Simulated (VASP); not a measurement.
# MgB2 (P6/mmm) in VASP: single point with PBE

Aim: the single point of MgB2 with PBE.

Everything below comes from runs of VASP 6.6.1. Logs are shortened: lines on timing, memory, paths and dates and some standing lists are left out, and cuts for length are marked.

**1. The cell of the first run**

The structure is hexagonal, space group P6/mmm (No. 191). Conventional cell: a = 3.085 Å, b = 3.085 Å, c = 3.523 Å, α = 90.00°, β = 90.00°, γ = 120.00°. Within 3.3 Å of Mg (site symmetry 6/mmm) lie 12 B at 2.51 Å and 6 Mg at 3.08 Å. B (site symmetry -6m2) has 3 B at 1.78 Å within 2.4 Å.

**2. Single point, PBE**

The input, INCAR:

```
PREC     = Accurate       # precision mode
ENCUT    = 600            # plane-wave cutoff, eV
EDIFF    = 1E-6           # SCF threshold, eV
ISMEAR   = 1              # smearing method
SIGMA    = 0.1            # smearing width, eV
LREAL    = False          # projectors in reciprocal space
LASPH    = True           # aspherical terms in the spheres
NELM     = 120            # most SCF steps
ALGO     = Normal         # electronic algorithm
ISIF     = 2              # what is computed and relaxed
LWAVE    = False          # write WAVECAR
LCHARG   = False          # write CHGCAR
GGA      = PE             # functional
NBANDS   = 11             # bands
GGA_COMPAT= False
```

The input, KPOINTS:

```
regular mesh
0
Gamma
  9 9 7
```

The input, POSCAR:

```
MgB2
1.0
    3.0850000000      0.0000000000      0.0000000000
   -1.5425000000      2.6716880000      0.0000000000
    0.0000000000      0.0000000000      3.5230000000
Mg B
1 2
Direct
    0.0000000000      0.0000000000      0.0000000000
    0.3333333333      0.6666666667      0.5000000000
    0.6666666667      0.3333333333      0.5000000000
```

Potentials or basis: VASP PAW PBE potentials, release 64 (Mg, B).

Started as:

```console
cat potpaw_PBE.64/Mg/POTCAR potpaw_PBE.64/B/POTCAR > POTCAR
mpirun -np 1 vasp_std > vasp.out
```

OUTCAR:

```text
PREC = Accurate
   ENCUT = 600
   EDIFF = 1E-6
   ISMEAR = 1
   LREAL = False
   LASPH = True
   NELM = 120
   ISIF = 2
   GGA = PE

 ion  position               nearest neighbor table
   1  0.000  0.000  0.000-   2 2.51   2 2.51   3 2.51   3 2.51   2 2.51   3 2.51   2 2.51   3 2.51
                             3 2.51   3 2.51   2 2.51   2 2.51
   2  0.333  0.667  0.500-   3 1.78   3 1.78   3 1.78   1 2.51   1 2.51   1 2.51   1 2.51   1 2.51
                             1 2.51
   3  0.667  0.333  0.500-   2 1.78   2 1.78   2 1.78   1 2.51   1 2.51   1 2.51   1 2.51   1 2.51
                             1 2.51

  LATTYP: Found a hexagonal cell.
 ALAT       =     3.0850000000
 C/A-ratio  =     1.1419773096

  Lattice vectors:

 A1 = (   3.0850000000,   0.0000000000,   0.0000000000)
 A2 = (  -1.5425000000,   2.6716880000,   0.0000000000)
 A3 = (   0.0000000000,   0.0000000000,   3.5230000000)

Analysis of symmetry for initial positions (statically):
=====================================================================
 Subroutine PRICEL returns:
 Original cell was already a primitive cell.

 Routine SETGRP: Setting up the symmetry group for a
 hexagonal supercell.

 Subroutine GETGRP returns: Found 24 space group operations
 (whereof 24 operations were pure point group operations)
 out of a pool of 24 trial point group operations.

The static configuration has the point symmetry D_6h.

Analysis of symmetry for dynamics (positions and initial velocities):
=====================================================================
 Subroutine PRICEL returns:
 Original cell was already a primitive cell.

 Routine SETGRP: Setting up the symmetry group for a
 hexagonal supercell.

 Subroutine GETGRP returns: Found 24 space group operations
 (whereof 24 operations were pure point group operations)
 out of a pool of 24 trial point group operations.

The dynamic configuration has the point symmetry D_6h.

 Subroutine INISYM returns: Found 24 space group operations
 (whereof 24 operations are pure point group operations),
 and found     1 'primitive' translations

----------------------------------------------------------------------------------------

                                     Primitive cell

  volume of cell :      29.0371

  direct lattice vectors                    reciprocal lattice vectors
     3.085000000  0.000000000  0.000000000     0.324149109  0.187147601  0.000000000
    -1.542500000  2.671688000  0.000000000     0.000000000  0.374295202  0.000000000
     0.000000000  0.000000000  3.523000000     0.000000000  0.000000000  0.283848992

  length of vectors
     3.085000000  3.084999679  3.523000000     0.374295163  0.374295202  0.283848992

  position of ions in fractional coordinates (direct lattice)
     0.000000000  0.000000000  0.000000000
     0.333333333  0.666666667  0.500000000
     0.666666667  0.333333333  0.500000000

  ion indices of the primitive-cell ions
   primitive index   ion index
                 1           1
                 2           2
                 3           3

----------------------------------------------------------------------------------------

 KPOINTS: regular mesh

Automatic generation of k-mesh.
 Grid dimensions read from file:
 generate k-points for:    9    9    7

 Generating k-lattice:

  Cartesian coordinates                     Fractional coordinates (reciprocal lattice)
     0.036016568  0.020794178  0.000000000     0.111111111  0.000000000  0.000000000
     0.000000000  0.041588356  0.000000000     0.000000000  0.111111111  0.000000000
     0.000000000  0.000000000  0.040549856     0.000000000  0.000000000  0.142857143

  Length of vectors
     0.041588351  0.041588356  0.040549856

  Shift w.r.t. Gamma in fractional coordinates (k-lattice)
     0.000000000  0.000000000  0.000000000

 Subroutine IBZKPT returns following result:
 ===========================================

 Found     48 irreducible k-points:

 Following reciprocal coordinates:
            Coordinates               Weight
  0.000000  0.000000  0.000000      1.000000
  0.111111 -0.000000  0.000000      6.000000
  0.222222  0.000000  0.000000      6.000000
  0.333333  0.000000  0.000000      6.000000
  0.444444  0.000000  0.000000      6.000000
  0.111111  0.111111  0.000000      6.000000
[... 16 lines left out ...]
  0.333333  0.222222  0.142857     24.000000
  0.333333  0.333333  0.142857      4.000000
 [... further k-points ...]
   k-points           NKPTS =     48   k-points in BZ     NKDIM =     48   number of bands    NBANDS=     11
   number of dos      NEDOS =    301   number of ions     NIONS =      3
   total plane-waves  NPLWV =  21952
   dimension x,y,z NGX =    28 NGY =   28 NGZ =   28
   dimension x,y,z NGXF=    56 NGYF=   56 NGZF=   56
   ions per type =               1   2
   NGX,Y,Z   is equivalent  to a cutoff of  15.09, 15.09, 13.21 a.u.
   NGXF,Y,Z  is equivalent  to a cutoff of  30.18, 30.18, 26.43 a.u.
 SYSTEM =  unknown system
   PREC   = accura    normal or accurate (medium, high low for compatibility)
   ISTART =      0    job   : 0-new  1-cont  2-samecut
   ICHARG =      2    charge: 1-file 2-atom 10-const
   ISPIN  =      1    spin polarized calculation?
   LNONCOLLINEAR =      F non collinear calculations
   LSORBIT =      F    spin-orbit coupling
   LASPH  =      T    aspherical Exc in radial PAW
   ENCUT  =  600.0 eV  44.10 Ry    6.64 a.u.   6.16  6.16  7.04*2*pi/ulx,y,z
   NELM   =    120;   NELMIN=  2; NELMDL= -5     # of ELM steps
   EDIFF  = 0.1E-05   stopping-criterion for ELM
   LREAL  =      F    real-space projection
   EDIFFG = 0.1E-04   stopping-criterion for IOM
   NSW    =      0    number of steps for IOM
   IBRION =     -1    ionic relax: 0-MD 1-quasi-New 2-CG
   NFREE  =      0    steps in history (QN), initial steepest desc. (CG)
   ISIF   =      2    stress and relaxation
   ISYM   =      2    0-nonsym 1-usesym 2-fastsym
   POTIM  = 0.5000    time-step for ionic-motion
   TEBEG  =    0.0;   TEEND  =   0.0 temperature during run
   PSTRESS=    0.0 pullay stress
   NELECT =       8.0000    total number of electrons
   NUPDOWN=      -1.0000    fix difference up-down
   EMIN   =  10.00;   EMAX   =-10.00  energy-range for DOS
   EFERMI =   0.00;   METHOD = LEGACY
   ISMEAR =     1;   SIGMA  =   0.10  broadening in eV -4-tet -1-fermi 0-gaus
   EFERMI_NEDOS =   21; number of points for ismear=-14 and -15
   IALGO  =     38    algorithm
   IMIX   =      4    mixing-type and parameters
     AMIX     =   0.40;   BMIX     =  1.00
     AMIX_MAG =   1.60;   BMIX_MAG =  1.00
  volume/ion in A,a.u.               =       9.68        65.32
  Fermi-wavevector in a.u.,A,eV,Ry     =   1.065255  2.013040 15.439463  1.134769
  Thomas-Fermi vector in A             =   2.200801
   LORBIT       =      0    0 simple, 1 ext, 2 COOP (PROOUT), +10 PAW based schemes
   GGA     = PE    functional components
   LHFCALC =     F    Hartree Fock is set to
   AEXX    =    0.0000 exact exchange contribution
   IVDW    =     0    specifies the selected vdW correction
   LEPSILON=     F    determine dielectric tensor
   LRPA    =     F    only Hartree local field effects (RPA)
 non-spin polarized calculation
 Methfessel and Paxton  Order N= 1 SIGMA  =   0.10
  energy-cutoff  :      600.00
  volume of cell :       29.04
 maximum number of plane-waves:       986
 NGX is ok and might be reduce to    28

 number of electron       8.0000000 magnetization

 Free energy of the ion-electron system (eV)
  ---------------------------------------------------
  ext. energy  EPLUGINS =         0.00000000
  ---------------------------------------------------
  free energy    TOTEN  =       -15.32625471 eV

  energy without entropy =      -15.32585136  energy(sigma->0) =      -15.32612026

 E-fermi :   5.2743     XC(G=0): -10.9091

 val. band max:        5.2404338281   @ k =   0.4444   0.1111   0.2857
 cond. band min:       5.3753823515   @ k =   0.1111  -0.0000   0.2857
 fundamental gap:      0.1349485234
 Fermi energy:         5.2742898793

 k-point     1 :       0.0000    0.0000    0.0000
  band No.  band energies     occupation
      1      -7.1429      2.00000
      2       2.3338      2.00000
      3       5.6373     -0.00000
      4       5.6373     -0.00000
      5       6.9147     -0.00000
      6      11.5724      0.00000
      7      11.5724      0.00000
      8      13.3426      0.00000
      9      15.2015      0.00000
     10      17.9215      0.00000
     11      21.3978      0.00000

 k-point     2 :       0.1111   -0.0000    0.0000
  band No.  band energies     occupation
      1      -6.9288      2.00000
      2       2.5427      2.00000
      3       4.6053      2.00000
      4       5.1644      2.06518
      5       7.1091     -0.00000
      6      11.3809      0.00000
      7      12.4768      0.00000
      8      13.8225      0.00000
      9      14.4584      0.00000
     10      18.9542      0.00000
     11      20.4703      0.00000

 k-point     3 :       0.2222    0.0000    0.0000
  band No.  band energies     occupation
      1      -6.2909      2.00000
      2       2.4672      2.00000
      3       3.1601      2.00000
      4       4.2837      2.00000
      5       7.6894      0.00000
      6      10.7528      0.00000
      7      12.6257      0.00000
      8      14.5380      0.00000
      9      14.6134      0.00000
     10      19.4397      0.00000
     11      19.5232      0.00000

 k-point     4 :       0.3333    0.0000    0.0000
  band No.  band energies     occupation
      1      -5.2441      2.00000
      2       0.1801      2.00000
      3       3.5500      2.00000
      4       4.1398      2.00000
      5       8.5249      0.00000
      6      10.2564      0.00000
      7      10.4599      0.00000
      8      13.9083      0.00000
      9      17.2223      0.00000
     10      18.4058      0.00000
     11      19.6537      0.00000

 k-point     5 :       0.4444    0.0000    0.0000
  band No.  band energies     occupation
      1      -3.8383      2.00000
      2      -1.8915      2.00000
      3       3.1553      2.00000
      4       5.2383      1.56817
      5       8.6770      0.00000
      6       9.0912      0.00000
      7      10.4234      0.00000
      8      12.6413      0.00000
      9      17.8920      0.00000
     10      18.8181      0.00000
     11      19.4401      0.00000
[... 211 lines left out ...]
 k-point    21 :       0.4444    0.1111    0.1429
  band No.  band energies     occupation
      1      -2.9832      2.00000
      2      -2.2707      2.00000
      3       2.2824      2.00000
      4       4.6777      2.00000
      5       6.9495     -0.00000
      6      10.7267      0.00000
      7      12.0695      0.00000
      8      13.3760      0.00000
      9      15.1008      0.00000
     10      18.8201      0.00000
     11      19.8895      0.00000

 k-point    22 :       0.2222    0.2222    0.1429
  band No.  band energies     occupation
      1      -4.4761      2.00000
      2       0.3436      2.00000
      3       1.4326      2.00000
      4       3.6471      2.00000
      5       8.6430      0.00000
      6      10.8250      0.00000
      7      12.8669      0.00000
      8      13.5536      0.00000
      9      14.5379      0.00000
     10      16.7645      0.00000
     11      19.5129      0.00000

 k-point    23 :       0.3333    0.2222    0.1429
  band No.  band energies     occupation
      1      -3.1128      2.00000
      2      -1.2846      2.00000
      3       0.6940      2.00000
      4       4.8567      2.00000
      5       7.1299     -0.00000
      6      11.9393      0.00000
      7      12.3722      0.00000
      8      12.9977      0.00000
      9      14.9018      0.00000
     10      17.6260      0.00000
     11      18.8317      0.00000

 k-point    24 :       0.3333    0.3333    0.1429
  band No.  band energies     occupation
      1      -1.8610      2.00000
      2      -1.8610      2.00000
      3      -0.4575      2.00000
      4       6.0319     -0.00000
      5       6.0319     -0.00000
      6      11.9085      0.00000
      7      12.8056      0.00000
      8      12.8056      0.00000
      9      15.9096      0.00000
     10      17.7796      0.00000
     11      17.7796      0.00000

 [... further k-points ...]

------------------------ aborting loop because EDIFF is reached ----------------------------------------

  FORCE on cell =-STRESS in cart. coord.  units (eV):
  Direction    XX          YY          ZZ          XY          YZ          ZX
  --------------------------------------------------------------------------------------
  -------------------------------------------------------------------------------------
  Total       -0.3597696     -0.3597695      0.0480090      0.0000000     -0.0000000     -0.0000000
  in kB      -19.8509609    -19.8509554      2.6489878      0.0000000     -0.0000000     -0.0000000
  external PRESSURE =     -12.3509762 kB  Pullay stress =       0.0000000 kB

 VOLUME and BASIS-vectors are now :
 -----------------------------------------------------------------------------
  energy-cutoff  :      600.00
  volume of cell :       29.04
      direct lattice vectors                 reciprocal lattice vectors
     3.085000000  0.000000000  0.000000000     0.324149109  0.187147601  0.000000000
    -1.542500000  2.671688000  0.000000000     0.000000000  0.374295202  0.000000000
     0.000000000  0.000000000  3.523000000     0.000000000  0.000000000  0.283848992

 POSITION                                       TOTAL-FORCE (eV/Angst)
 -----------------------------------------------------------------------------------
      0.00000      0.00000      0.00000         0.000000      0.000000      0.000000
     -0.00000      1.78113      1.76150        -0.000000      0.000000     -0.000000
      1.54250      0.89056      1.76150         0.000000     -0.000000      0.000000
 -----------------------------------------------------------------------------------
    total drift:                               -0.000000      0.000000     -0.000000

  FREE ENERGIE OF THE ION-ELECTRON SYSTEM (eV)
  ---------------------------------------------------
  free  energy   TOTEN  =       -15.3262547127 eV

  energy  without entropy=      -15.3258513644  energy(sigma->0) =      -15.32612026
```

Wall time 9.1 s (1 thread of Intel Xeon 8481C, shared host); peak memory 0.17 GiB.

Results:

- Free energy: -15.3263 eV
- Pressure: -1.2 GPa
- Band gap on the k mesh: zero (bands 4 and 5 overlap by 3.66 eV)

Levels at points of the mesh, in eV from the Fermi level:
| k point | band 1 | band 2 | band 3 | band 4 | band 5 | band 6 | band 7 | band 8 |
| --- | --- | --- | --- | --- | --- | --- | --- | --- |
| (0.00, 0.00, 0.00) | -12.42 | -2.94 | 0.36 | 0.36 | 1.64 | 6.30 | 6.30 | 8.07 |

The gap in the log of VASP goes by the Fermi energy; the results here count the filled bands.